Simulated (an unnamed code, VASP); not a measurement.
# Two plane-wave programs on Li5NbO5

File POSCAR:

```
Li5NbO5
1.0
    4.8361161282     -2.0050601290      0.0023368885
    4.8361161282      2.0050601290      0.0023368885
   -1.8660104389      0.0000000000      5.4785718418
Li Nb O
5 1 5
Direct
    0.7125211891      0.7125211891      0.3443682467
    0.6909067327      0.6909067327      0.8616028509
    0.0000000000      0.0000000000      0.5000000000
    0.3090932673      0.3090932673      0.1383971491
    0.2874788109      0.2874788109      0.6556317533
    0.0000000000      0.0000000000      0.0000000000
    0.8537799495      0.8537799495      0.1737288555
    0.8423584698      0.8423584698      0.6820998100
    0.5000000000      0.5000000000      0.0000000000
    0.1576415302      0.1576415302      0.3179001900
    0.1462200505      0.1462200505      0.8262711445
```

Contents of INCAR.step1:

```
  PREC = Accurate
  ENCUT = 520
  ISMEAR = 0
  SIGMA = 0.02
  LREAL = False
  LASPH = True
  NELM = 60
  NBANDS = 40
  GGA = PE
  ALGO = Normal
  EDIFF = 1E-4
  LWAVE = True
  LCHARG = False
```

INCAR.step2

```
  PREC = Accurate
  ENCUT = 520
  EDIFF = 1E-6
  ISMEAR = 0
  SIGMA = 0.02
  LREAL = False
  LASPH = True
  NELM = 60
  ALGO = Normal
  ISIF = 2
  LWAVE = False
  LCHARG = False
  METAGGA = R2SCAN
  LMIXTAU = True
  NBANDS = 40
  ISTART = 1
```

File KPOINTS:

```
Automatic mesh
0
Gamma
  6 6 4
```

Input for the unnamed code:

```yaml
crystal:
  lattice:
    - [4.8361161661, -2.0050601294, 0.002336833]
    - [4.8361161661, 2.0050601294, 0.002336833]
    - [-1.8660105163, 0.0, 5.4785718662]
  atoms:
    - { symbol: Li, position: [0.7125211951, 0.7125211951, 0.3443682403] }
    - { symbol: Li, position: [0.690906733, 0.690906733, 0.8616028655] }
    - { symbol: Li, position: [0.0, 0.0, 0.5] }
    - { symbol: Li, position: [0.309093267, 0.309093267, 0.1383971345] }
    - { symbol: Li, position: [0.2874788049, 0.2874788049, 0.6556317597] }
    - { symbol: Nb, position: [0.0, 0.0, 0.0] }
    - { symbol: O, position: [0.8537799533, 0.8537799533, 0.1737288567] }
    - { symbol: O, position: [0.8423584656, 0.8423584656, 0.682099811] }
    - { symbol: O, position: [0.5, 0.5, 0.0] }
    - { symbol: O, position: [0.1576415344, 0.1576415344, 0.317900189] }
    - { symbol: O, position: [0.1462200467, 0.1462200467, 0.8262711433] }
basis:
  ecutwfc: 500
kpoints:
  mp_grid: { grid: [6, 6, 4] }
  band_path: { path: [VBM, CBM], npoints: 2 }
hamiltonian:
  xc: r2scan
scf:
  occupations: { method: gaussian, width: 0.02 }
output:
  forces: false
  stress: false
  eigenvalues: true
checkpoint:
  read: start.run
  write: ck
  compress: false
  write_wavefunctions: false
  write_every: 100000
```

Alike in both runs: task single point; functional r2SCAN; k mesh 6 × 6 × 4; occupations gaussian, width 0.02 eV; no spin polarisation.

|  | VASP | unnamed code |
| --- | --- | --- |
| version | VASP 6.6.1 | unnamed code |
| potentials or method | VASP PAW PBE potentials, release 64 (Li_sv, Nb_sv, O) | scalar-relativistic, plane waves, PAW |
| plane-wave cutoff (eV) | 520 | 500 |
| valence electrons in the cell | 58 | 58 |

```csv
,VASP,unnamed code,unnamed code less VASP
gap on the k mesh at the Fermi level (eV),3.62,3.64,+0.014
least direct gap on the mesh (eV),3.68,3.69,+0.009
```

VASP's potentials were made for PBE, not for r2SCAN.

Noted on VASP's run: the cutoff is under 1.25 times that of the potentials, so the pressure is a little rough.

Cost of the runs:

- unnamed code: 51 s of wall time on 2 threads of an Arm Neoverse V1, started by `dft run input.yaml --threads 2 --pin off --max-ram 5120MiB --backend cpu --events-out ev --progress --plain --runs-dir out`.

Each time is that of a single run on a host shared with other jobs, which can slow it. A run may also have computed things that aren't shown. The unnamed code was a development build.
